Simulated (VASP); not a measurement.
# SiNi (Pmmn) in VASP: settings compared

SiNi is run at these levels: RPBE, PBE; tasks: single point.

All numbers are computed with VASP 6.6.1; they aren't measurements. Logs are shortened: lines on timing, memory, paths and dates and some standing lists are left out, and cuts for length are marked.

## 1. The cell of the first run

Symmetry: Pmmn, No. 59, orthorhombic system. Conventional cell: a = 3.019 Å, b = 3.341 Å, c = 4.737 Å, α = 90.00°, β = 90.00°, γ = 90.00°. Within 3.1 Å of Ni (site symmetry mm2) lie 6 Si at 2.36 to 2.42 Å and 6 Ni at 2.70 to 3.02 Å. Within 3.1 Å of Si (site symmetry mm2) lie 6 Ni at 2.36 to 2.42 Å and 6 Si at 2.70 to 3.02 Å.

## 2. Single point, RPBE, collinear spin, ferromagnetic start

File INCAR:

```
SYSTEM = SiNi
  ALGO = Normal
  EDIFF = 1E-6
  ENCUT = 690
  GGA = RP
  GGA_COMPAT = .False.
  ISIF = 2
  ISMEAR = -1
  ISPIN = 2
  LASPH = .True.
  LCHARG = .False.
  LMAXMIX = 4
  LORBIT = 11
  LREAL = .False.
  LWAVE = .False.
  MAGMOM = 1 1 0 0
  NBANDS = 34
  NELM = 200
  PREC = Accurate
  SIGMA = 0.05
```

File KPOINTS:

```
k-points
0
Gamma
  9 8 6
  0 0 0
```

File POSCAR:

```
SiNi
1.0
    3.0193689057      0.0000000000      0.0000000000
    0.0000000000      3.3405440689      0.0000000000
    0.0000000000      0.0000000000      4.7371486190
Ni Si
2 2
Direct
    0.5000000000      0.5000000000      0.3418759997
    0.0000000000      0.0000000000      0.6581240003
    0.5000000000      0.5000000000      0.8433741822
    0.0000000000      0.0000000000      0.1566258178
```

Potentials or basis: VASP PAW PBE potentials, release 64 (Ni_sv_GW, Si).

Run with:

```sh
> cat potpaw_PBE.64/Ni_sv_GW/POTCAR potpaw_PBE.64/Si/POTCAR > POTCAR
> mpirun -np 1 vasp_std > vasp.out
```

OUTCAR:

```text
SYSTEM = SiNi
   EDIFF = 1E-6
   ENCUT = 690
   GGA = RP
   ISIF = 2
   ISMEAR = -1
   ISPIN = 2
   LASPH = .True.
   LORBIT = 11
   LREAL = .False.
   NELM = 200
   PREC = Accurate

 ion  position               nearest neighbor table
   1  0.500  0.500  0.342-   3 2.36   3 2.38   4 2.42   4 2.42   4 2.42   4 2.42
   2  0.000  0.000  0.658-   4 2.36   4 2.38   3 2.42   3 2.42   3 2.42   3 2.42
   3  0.500  0.500  0.843-   1 2.36   1 2.38   2 2.42   2 2.42   2 2.42   2 2.42   4 2.70   4 2.70
                             4 2.70   4 2.70
   4  0.000  0.000  0.157-   2 2.36   2 2.38   1 2.42   1 2.42   1 2.42   1 2.42   3 2.70   3 2.70
                             3 2.70   3 2.70

  LATTYP: Found a simple orthorhombic cell.
 ALAT       =     3.0193689057
 B/A-ratio  =     1.1063716204
 C/A-ratio  =     1.5689201177

  Lattice vectors:

 A1 = (   3.0193689057,   0.0000000000,   0.0000000000)
 A2 = (   0.0000000000,   3.3405440689,   0.0000000000)
 A3 = (   0.0000000000,   0.0000000000,   4.7371486190)

Analysis of symmetry for initial positions (statically):
=====================================================================
 Subroutine PRICEL returns:
 Original cell was already a primitive cell.

 Routine SETGRP: Setting up the symmetry group for a
 simple orthorhombic supercell.

 Subroutine GETGRP returns: Found  8 space group operations
 (whereof  4 operations were pure point group operations)
 out of a pool of  8 trial point group operations.

The static configuration has the point symmetry C_2v.
 The point group associated with its full space group is D_2h.

Analysis of symmetry for dynamics (positions and initial velocities):
=====================================================================
 Subroutine PRICEL returns:
 Original cell was already a primitive cell.

 Routine SETGRP: Setting up the symmetry group for a
 simple orthorhombic supercell.

 Subroutine GETGRP returns: Found  8 space group operations
 (whereof  4 operations were pure point group operations)
 out of a pool of  8 trial point group operations.

The dynamic configuration has the point symmetry C_2v.
 The point group associated with its full space group is D_2h.

Analysis of structural, dynamic, and magnetic symmetry:
=====================================================================
 Subroutine PRICEL returns:
 Original cell was already a primitive cell.

 Routine SETGRP: Setting up the symmetry group for a
 simple orthorhombic supercell.

 Subroutine GETGRP returns: Found  8 space group operations
[... 133 lines left out ...]
   GGA     = RP    functional components
   LHFCALC =     F    Hartree Fock is set to
   AEXX    =    0.0000 exact exchange contribution
   IVDW    =     0    specifies the selected vdW correction
   LEPSILON=     F    determine dielectric tensor
   LRPA    =     F    only Hartree local field effects (RPA)
 spin polarized calculation
  energy-cutoff  :      690.00
  volume of cell :       47.78
 maximum number of plane-waves:      2008
 NGX is ok and might be reduce to    28

 number of electron      44.0000004 magnetization      -0.0321382

 number of electron      44.0000004 magnetization       0.0002179

 Free energy of the ion-electron system (eV)
  ---------------------------------------------------
  ext. energy  EPLUGINS =         0.00000000
  ---------------------------------------------------
  free energy    TOTEN  =       -23.75378420 eV

  energy without entropy =      -23.74504914  energy(sigma->0) =      -23.74941667

 E-fermi :  10.3080     XC(G=0): -12.5245

 val. band max:       10.2682119991   @ k =   0.4444   0.3750   0.5000
 cond. band min:      10.3416410170   @ k =   0.3333   0.3750   0.0000
 fundamental gap:      0.0734290179
 Fermi energy:        10.3079632011

 spin component 1

 k-point     1 :       0.0000    0.0000    0.0000
  band No.  band energies     occupation
      1     -93.7277      1.00000
      2     -93.7204      1.00000
      3     -54.1661      1.00000
      4     -54.1440      1.00000
      5     -54.0464      1.00000
      6     -54.0166      1.00000
[... 877 lines left out ...]
     33      26.6573      0.00000
     34      27.1472      0.00000

 [... further k-points ...]

 spin component 2

 k-point     1 :       0.0000    0.0000    0.0000
  band No.  band energies     occupation
      1     -93.7276      1.00000
      2     -93.7203      1.00000
      3     -54.1660      1.00000
      4     -54.1439      1.00000
      5     -54.0462      1.00000
      6     -54.0165      1.00000
[... 877 lines left out ...]
     33      26.6940      0.00000
     34      27.2354      0.00000

 [... further k-points ...]
[... 5 lines left out ...]
  --------------------------------------------------------------------------------------
  -------------------------------------------------------------------------------------
  Total       -0.3568356     -0.3584668     -0.3419537      0.0000000      0.0000000      0.0000000
  in kB      -11.9654330    -12.0201275    -11.4664117      0.0000000      0.0000000      0.0000000
  external PRESSURE =     -11.8173241 kB  Pullay stress =       0.0000000 kB

 VOLUME and BASIS-vectors are now :
 -----------------------------------------------------------------------------
  energy-cutoff  :      690.00
  volume of cell :       47.78
      direct lattice vectors                 reciprocal lattice vectors
     3.019368906  0.000000000  0.000000000     0.331195038  0.000000000  0.000000000
     0.000000000  3.340544069  0.000000000     0.000000000  0.299352435  0.000000000
     0.000000000  0.000000000  4.737148619     0.000000000  0.000000000  0.211097451

 POSITION                                       TOTAL-FORCE (eV/Angst)
 -----------------------------------------------------------------------------------
      1.50968      1.67027      1.61952         0.000000      0.000000     -0.004305
      0.00000      0.00000      3.11763         0.000000      0.000000      0.004305
      1.50968      1.67027      3.99519         0.000000      0.000000      0.008619
      0.00000      0.00000      0.74196         0.000000      0.000000     -0.008619
 -----------------------------------------------------------------------------------
    total drift:                                0.000000     -0.000000      0.000000

  FREE ENERGIE OF THE ION-ELECTRON SYSTEM (eV)
  ---------------------------------------------------
  free  energy   TOTEN  =       -23.7537842027 eV

  energy  without entropy=      -23.7450491417  energy(sigma->0) =      -23.74941667

 total charge

# of ion       s       p       d       f       tot
--------------------------------------------------
    1        2.217   6.327   7.887   0.003  16.434
    2        2.217   6.327   7.887   0.003  16.434
    3        0.749   0.839   0.000   0.000   1.588
    4        0.749   0.839   0.000   0.000   1.588
--------------------------------------------------
tot          5.931  14.332  15.774   0.007  36.044

 magnetization (x)

# of ion       s       p       d       f       tot
--------------------------------------------------
    1       -0.000  -0.000   0.000  -0.000   0.000
    2       -0.000  -0.000   0.000  -0.000   0.000
    3       -0.000  -0.000   0.000   0.000  -0.000
    4       -0.000  -0.000   0.000   0.000  -0.000
--------------------------------------------------
tot         -0.000  -0.000   0.000  -0.000   0.000
```

Run time: 4.2 min. Hardware: 1 thread of Intel Xeon 6975P-C (Granite Rapids), shared host; peak memory 0.49 GiB.

What came out:

```yaml
Free_energy: -23.7538 eV
Pressure: -1.2 GPa
Largest_force: 0.009 eV/Å
Band_gap_on_the_k_mesh: zero (filled and empty bands overlap)
Net_moment: 0.00 μB per cell
Valence_electrons_inside_the_program's_atomic_spheres: Ni 16.43; Si 1.59
```

Forces in eV/Å, atoms in the order of the input:
```
Ni   0.000  0.000 -0.004
Ni   0.000  0.000  0.004
Si   0.000  0.000  0.009
Si   0.000  0.000 -0.009
```

Caveat: the moments typed at the start vanished in this run; the PAW data sets were made with another functional, which shifts forces and pressure a little.

(Part 1 of 2 ends here.)

The gap in the log of VASP goes by the Fermi energy; the results here count the filled bands.